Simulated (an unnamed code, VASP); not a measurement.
## One calculation of TaC, two programs

```
Ta C
1.0
     0.00000    2.25225    2.25225
     2.25225    0.00000    2.25225
     2.25225    2.25225    0.00000
Ta C
1 1
Direct
  0.00000 0.00000 0.00000
  0.50000 0.50000 0.50000
```

Alike in both runs: task single point; functional LDA; k mesh 10 × 10 × 10; occupations fermi-dirac, width 0.05 eV; no spin polarisation.

|  | VASP | unnamed code |
| --- | --- | --- |
| version | VASP 6.6.1 | unnamed code |
| potentials or method | VASP PAW LDA potentials, release 64 (Ta_sv_GW, C) | unnamed-code PAW |
| plane-wave cutoff (eV) | 700 | 420 |
| valence electrons in the cell | 17 | 17 |

|  | VASP | unnamed code | unnamed code less VASP |
| --- | --- | --- | --- |
| gap on the k mesh at the Fermi level (eV) | none | none | - |
| pressure (GPa) | -18.6 | -19.4 | -0.78 |

LDA's correlation is that of Perdew and Zunger in VASP and of Perdew and Wang (1992) in the unnamed code. A gap of «none» marks a metal or a gap that the smearing closes.

Spin-orbit coupling is off throughout.

Cost of the runs:

- unnamed code: 1.3 s of wall time on 2 threads of an Arm Neoverse V1, started by `dft run input.yaml --threads 2 --pin off --max-ram 5632MiB --backend cpu --events-out ev --progress --plain --runs-dir out`.

Each run was timed once on a shared host, so it is rough. A time includes anything else that the run computed. The unnamed code was a development build. These times show the scale of the cost.
